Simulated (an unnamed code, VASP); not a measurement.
One calculation of Rb, two programs

```
Rb
1.0
     5.01354    0.00000    0.00000
     0.00000    4.53565    0.00000
     0.00000    0.00000   15.47756
Rb
4
Direct
  0.25814 0.25000 0.87904
  0.24186 0.75000 0.37904
  0.75814 0.25000 0.62096
  0.74186 0.75000 0.12096
```

Alike in both runs: functional PBEsol; k mesh 4 × 4 × 2; occupations gaussian, width 0.1 eV; no spin polarisation.

The unnamed code relaxed the structure, and its values are those at the end. VASP's run is a single point on that final structure, the one shown.

```csv
,VASP,unnamed code
version,VASP 6.6.1,unnamed code
potentials or method,"VASP PAW PBE potentials, release 64 (Rb_sv)","scalar-relativistic, plane waves, PAW"
plane-wave cutoff (eV),520,420
valence electrons in the cell,36,36
```

|  | VASP | unnamed code | unnamed code less VASP |
| --- | --- | --- | --- |
| gap on the k mesh at the Fermi level (eV) | none | none | - |
| pressure (GPa) | 0.0 | 0.0 | 0.00 |
| rms of the force components (eV/Å) | 0.010 | 0.010 | -0.0006 |

VASP's potentials were made for PBE, not for PBEsol. A gap of «none» marks a metal or a gap that the smearing closes. With one functional, cell and mesh, what is left measures potentials, basis and numerics.

Cost of the runs:

- unnamed code: 82 s of wall time on 1 thread of an Arm Neoverse V2, started by `dft run input.yaml --threads 1 --pin off --max-ram 2560MiB --backend cpu --events-out ev --progress --plain --runs-dir out`.

Each time is that of a single run on a host shared with other jobs, which can slow it. The unnamed code's time covers its whole relaxation, of 11 steps. The unnamed code was a development build.
